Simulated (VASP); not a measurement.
# GaAs (zincblende type) (F-43m) in VASP: a series of runs

GaAs (zincblende type) is run at these levels: LDA; tasks: single point.

All numbers are computed with VASP 6.6.1; they aren't measurements. Logs are shortened: lines on timing, memory, paths and dates and some standing lists are left out, and cuts for length are marked.

### 1 The cell of the first run

Symmetry: F-43m, No. 216, cubic system. The conventional cell has a = 5.603 Å, b = 5.603 Å, c = 5.603 Å, α = 90.00°, β = 90.00°, γ = 90.00°. Within 3.2 Å of Ga (site symmetry -43m) lie 4 As at 2.43 Å. Within 3.2 Å of As (site symmetry -43m) lie 4 Ga at 2.43 Å.

### 2 Single point, LDA

POSCAR

```
GaAs
1.0
    0.0000000000      2.8017350116      2.8017350116
    2.8017350116      0.0000000000      2.8017350116
    2.8017350116      2.8017350116      0.0000000000
Ga As
1 1
Direct
    0.0000000000      0.0000000000      0.0000000000
    0.2500000000      0.2500000000      0.2500000000
```

INCAR.step1

```
PREC = Accurate ; ENCUT = 400
EDIFF = 1E-6 ; ISMEAR = -1
SIGMA = 0.08 ; LREAL = F
LASPH = T ; NELM = 120
ALGO = Normal ; ISIF = 2
LWAVE = F ; LCHARG = T
NBANDS = 16 ; GGA_COMPAT = F
NEDOS = 2001 ; LORBIT = 11
```

KPOINTS.step1

```
Automatic mesh
0
Gamma
  13 13 13
```

INCAR.step2

```
PREC = Accurate ; ENCUT = 400
EDIFF = 1E-6 ; ISMEAR = -5
SIGMA = 0.08 ; LREAL = F
LASPH = T ; NELM = 120
ALGO = Normal ; ISIF = 2
LWAVE = F ; LCHARG = F
LORBIT = 11 ; NBANDS = 16
NEDOS = 2001 ; ICHARG = 11
GGA_COMPAT = F
```

KPOINTS.step2

```
Automatic mesh
0
Gamma
  20 20 20
```

Potentials or basis: VASP PAW LDA potentials, release 64 (Ga_d, As).

The run is started by

```
cat potpaw_LDA.64/Ga_d/POTCAR potpaw_LDA.64/As/POTCAR > POTCAR
cp INCAR.step1 INCAR
cp KPOINTS.step1 KPOINTS
mpirun -np 1 vasp_std > vasp.out
cp INCAR.step2 INCAR
cp KPOINTS.step2 KPOINTS
mpirun -np 1 vasp_std > vasp.out
```

OUTCAR:

```text
PREC = Accurate
   ENCUT = 400
   EDIFF = 1E-6
   ISMEAR = -5
   LREAL = F
   LASPH = T
   NELM = 120
   ISIF = 2
   LORBIT = 11
   ICHARG = 11

 ion  position               nearest neighbor table
   1  0.000  0.000  0.000-   2 2.43   2 2.43   2 2.43   2 2.43
   2  0.250  0.250  0.250-   1 2.43   1 2.43   1 2.43   1 2.43

  LATTYP: Found a face centered cubic cell.
 ALAT       =     5.6034700232

  Lattice vectors:

 A1 = (   0.0000000000,   2.8017350116,   2.8017350116)
 A2 = (   2.8017350116,   0.0000000000,   2.8017350116)
 A3 = (   2.8017350116,   2.8017350116,   0.0000000000)

Analysis of symmetry for initial positions (statically):
=====================================================================
 Subroutine PRICEL returns:
 Original cell was already a primitive cell.

 Routine SETGRP: Setting up the symmetry group for a
 face centered cubic supercell.

 Subroutine GETGRP returns: Found 24 space group operations
 (whereof 24 operations were pure point group operations)
 out of a pool of 48 trial point group operations.

The static configuration has the point symmetry T_d .

Analysis of symmetry for dynamics (positions and initial velocities):
=====================================================================
 Subroutine PRICEL returns:
 Original cell was already a primitive cell.

 Routine SETGRP: Setting up the symmetry group for a
 face centered cubic supercell.

 Subroutine GETGRP returns: Found 24 space group operations
 (whereof 24 operations were pure point group operations)
 out of a pool of 48 trial point group operations.

The dynamic configuration has the point symmetry T_d .

 Subroutine INISYM returns: Found 24 space group operations
 (whereof 24 operations are pure point group operations),
 and found     1 'primitive' translations

----------------------------------------------------------------------------------------

                                     Primitive cell

  volume of cell :      43.9857

  direct lattice vectors                    reciprocal lattice vectors
     0.000000000  2.801735012  2.801735012    -0.178460846  0.178460846  0.178460846
     2.801735012  0.000000000  2.801735012     0.178460846 -0.178460846  0.178460846
     2.801735012  2.801735012  0.000000000     0.178460846  0.178460846 -0.178460846

  length of vectors
     3.962251652  3.962251652  3.962251652     0.309103252  0.309103252  0.309103252

[... 87 lines left out ...]
   NFREE  =      0    steps in history (QN), initial steepest desc. (CG)
   ISIF   =      2    stress and relaxation
   ISYM   =      2    0-nonsym 1-usesym 2-fastsym
   POTIM  = 0.5000    time-step for ionic-motion
   TEBEG  =    0.0;   TEEND  =   0.0 temperature during run
   PSTRESS=    0.0 pullay stress
   NELECT =      18.0000    total number of electrons
   NUPDOWN=      -1.0000    fix difference up-down
   EMIN   =  10.00;   EMAX   =-10.00  energy-range for DOS
   EFERMI =   0.00;   METHOD = LEGACY
   ISMEAR =    -5;   SIGMA  =   0.08  broadening in eV -4-tet -1-fermi 0-gaus
   EFERMI_NEDOS =   21; number of points for ismear=-14 and -15
   IALGO  =     38    algorithm
   IMIX   =      4    mixing-type and parameters
     AMIX     =   0.40;   BMIX     =  1.00
     AMIX_MAG =   1.60;   BMIX_MAG =  1.00
  volume/ion in A,a.u.               =      21.99       148.41
  Fermi-wavevector in a.u.,A,eV,Ry     =   1.215426  2.296823 20.099356  1.477261
  Thomas-Fermi vector in A             =   2.350814
   LORBIT       =     11    0 simple, 1 ext, 2 COOP (PROOUT), +10 PAW based schemes
   GGA     = CA    functional components
   LHFCALC =     F    Hartree Fock is set to
   AEXX    =    0.0000 exact exchange contribution
   IVDW    =     0    specifies the selected vdW correction
   LEPSILON=     F    determine dielectric tensor
   LRPA    =     F    only Hartree local field effects (RPA)
 non-spin polarized calculation
 Fermi weights with tetrahedron method with Bloechl corrections
  energy-cutoff  :      400.00
  volume of cell :       43.99
 maximum number of plane-waves:       821
 NGX is ok and might be reduce to    28

 number of electron      17.9999987 magnetization

 Free energy of the ion-electron system (eV)
  ---------------------------------------------------
  ext. energy  EPLUGINS =         0.00000000
  ---------------------------------------------------
  free energy    TOTEN  =        -9.64310785 eV

  energy without entropy =       -9.64310785  energy(sigma->0) =       -9.64310785

 E-fermi :   4.0708     XC(G=0): -10.0311

 val. band max:        4.0577307372   @ k =   0.0000   0.0000   0.0000
 cond. band min:       4.5936906919   @ k =   0.0000   0.0000   0.0000
 fundamental gap:      0.5359599548
 Fermi energy:         4.0708497035

 k-point     1 :       0.0000    0.0000    0.0000
  band No.  band energies     occupation
      1     -10.9178      2.00000
      2     -10.9178      2.00000
      3     -10.9178      2.00000
      4     -10.8311      2.00000
      5     -10.8311      2.00000
      6      -8.9007      2.00000
[... 433 lines left out ...]
      3     -10.8982      2.00000
      4     -10.8301      2.00000
      5     -10.8280      2.00000
      6      -7.4901      2.00000
[... 8 lines left out ...]
     15      13.7020      0.00000
     16      14.9118      0.00000

 [... further k-points ...]

------------------------ aborting loop because EDIFF is reached ----------------------------------------

  FORCE on cell =-STRESS in cart. coord.  units (eV):
  Direction    XX          YY          ZZ          XY          YZ          ZX
  --------------------------------------------------------------------------------------
  -------------------------------------------------------------------------------------
  Total        0.0267838      0.0267838      0.0267838      0.0000000      0.0000000      0.0000000
  in kB        0.9755980      0.9755980      0.9755980      0.0000000      0.0000000      0.0000000
  external PRESSURE =       0.9755980 kB  Pullay stress =       0.0000000 kB

 VOLUME and BASIS-vectors are now :
 -----------------------------------------------------------------------------
  energy-cutoff  :      400.00
  volume of cell :       43.99
      direct lattice vectors                 reciprocal lattice vectors
     0.000000000  2.801735012  2.801735012    -0.178460846  0.178460846  0.178460846
     2.801735012  0.000000000  2.801735012     0.178460846 -0.178460846  0.178460846
     2.801735012  2.801735012  0.000000000     0.178460846  0.178460846 -0.178460846

 POSITION                                       TOTAL-FORCE (eV/Angst)
 -----------------------------------------------------------------------------------
      0.00000      0.00000      0.00000         0.000000      0.000000     -0.000000
      1.40087      1.40087      1.40087        -0.000000     -0.000000      0.000000
 -----------------------------------------------------------------------------------
    total drift:                                0.000001      0.000001      0.000001

  FREE ENERGIE OF THE ION-ELECTRON SYSTEM (eV)
  ---------------------------------------------------
  free  energy   TOTEN  =        -9.6431078471 eV

  energy  without entropy=       -9.6431078471  energy(sigma->0) =       -9.64310785

 total charge

# of ion       s       p       d       tot
------------------------------------------
    1        0.895   0.833   9.998  11.726
    2        1.216   1.612   0.033   2.862
--------------------------------------------------
tot          2.112   2.445  10.031  14.588
```

OUTCAR.step1:

```text
PREC = Accurate
   ENCUT = 400
   EDIFF = 1E-6
   ISMEAR = -1
   LREAL = F
[... 681 lines left out ...]
    total drift:                                0.000001      0.000001      0.000001

  FREE ENERGIE OF THE ION-ELECTRON SYSTEM (eV)
  ---------------------------------------------------
  free  energy   TOTEN  =        -9.6414731255 eV

  energy  without entropy=       -9.6413832827  energy(sigma->0) =       -9.64142820

 total charge

# of ion       s       p       d       tot
------------------------------------------
    1        0.895   0.833   9.998  11.726
    2        1.216   1.612   0.033   2.862
--------------------------------------------------
tot          2.112   2.445  10.031  14.588
```

OSZICAR.step1:

```text
N       E                     dE             d eps       ncg     rms          rms(c)
DAV:   1     0.744631509536E+02    0.74463E+02   -0.79519E+03  2752   0.134E+03
DAV:   2    -0.413207619272E+01   -0.78595E+02   -0.75087E+02  3104   0.273E+02
DAV:   3    -0.979444243451E+01   -0.56624E+01   -0.56479E+01  3384   0.610E+01
DAV:   4    -0.987463375504E+01   -0.80191E-01   -0.80183E-01  3304   0.811E+00
DAV:   5    -0.987580027206E+01   -0.11665E-02   -0.11665E-02  3400   0.881E-01    0.308E+00
DAV:   6    -0.968718471136E+01    0.18862E+00   -0.21808E-01  4160   0.826E+00    0.181E+00
DAV:   7    -0.964467699057E+01    0.42508E-01   -0.65059E-02  3840   0.188E+00    0.526E-01
DAV:   8    -0.964149536169E+01    0.31816E-02   -0.90380E-03  3224   0.103E+00    0.112E-01
DAV:   9    -0.964146320937E+01    0.32152E-04   -0.68912E-04  3352   0.315E-01    0.410E-02
DAV:  10    -0.964146840250E+01   -0.51931E-05   -0.41544E-05  4048   0.700E-02    0.216E-02
DAV:  11    -0.964147326655E+01   -0.48641E-05   -0.68958E-06  3144   0.396E-02    0.277E-03
DAV:  12    -0.964147312550E+01    0.14106E-06   -0.47549E-07  2128   0.104E-02
   1 F= -.96414731E+01 E0= -.96414282E+01  d E =-.898428E-04
```

Wall time 2 min (1 thread of Intel Xeon 8481C, shared host); peak memory 0.24 GiB.

Results:

```yaml
Valence_electrons_inside_the_program's_atomic_spheres: Ga 11.73; As 2.86
```

### 3 Single point, LDA (17.59 Å³/atom)

This run uses another cell than the first one, of 17.59 Å³/atom.

POSCAR

```
GaAs
1.0
    0.0000000000      2.6009003889      2.6009003889
    2.6009003889      0.0000000000      2.6009003889
    2.6009003889      2.6009003889      0.0000000000
Ga As
1 1
Direct
    0.0000000000      0.0000000000      0.0000000000
    0.2500000000      0.2500000000      0.2500000000
```

INCAR.step1

```
PREC = Accurate
ENCUT = 400
EDIFF = 1E-6
ISMEAR = -1
SIGMA = 0.08
LREAL = F
LASPH = T
NELM = 120
ALGO = Normal
ISIF = 2
LWAVE = F
LCHARG = T
NBANDS = 16
GGA_COMPAT = F
NEDOS = 2001
LORBIT = 11
```

KPOINTS.step1 is that of step 2.

INCAR.step2

```
PREC = Accurate
ENCUT = 400
EDIFF = 1E-6
ISMEAR = -5
SIGMA = 0.08
LREAL = F
LASPH = T
NELM = 120
ALGO = Normal
ISIF = 2
LWAVE = F
LCHARG = F
LORBIT = 11
NEDOS = 1001
ICHARG = 11
GGA_COMPAT = F
```

KPOINTS.step2 is that of step 2.

Potentials or basis: VASP PAW LDA potentials, release 64 (Ga_d, As).

The run is started by

```
cat potpaw_LDA.64/Ga_d/POTCAR potpaw_LDA.64/As/POTCAR > POTCAR
cp INCAR.step1 INCAR
cp KPOINTS.step1 KPOINTS
mpirun -np 1 vasp_std > vasp.out
cp INCAR.step2 INCAR
cp KPOINTS.step2 KPOINTS
mpirun -np 1 vasp_std > vasp.out
```

Wall time 41 s (1 thread of Intel Xeon 8481C, shared host); peak memory 0.2 GiB.

It converged, with:

| Quantity | Value |
| --- | --- |
| Valence electrons inside the program's atomic spheres | Ga 12.07; As 3.07 |

Levels at points of the mesh, in eV from the valence-band top:
```tsv
k point	band 5	band 6	band 7	band 8	band 9	band 10	band 11	band 12	band 13
(0.00, 0.00, 0.00)	-15.47	-14.88	0.00	0.00	0.00	2.35	3.67	3.67	3.67
(0.50, 0.00, 0.00)	-15.46	-12.19	-8.33	-1.59	-1.59	1.64	4.58	4.58	7.64
(0.50, 0.50, 0.00)	-15.44	-11.11	-8.24	-3.72	-3.72	0.78	1.27	12.15	12.15
```
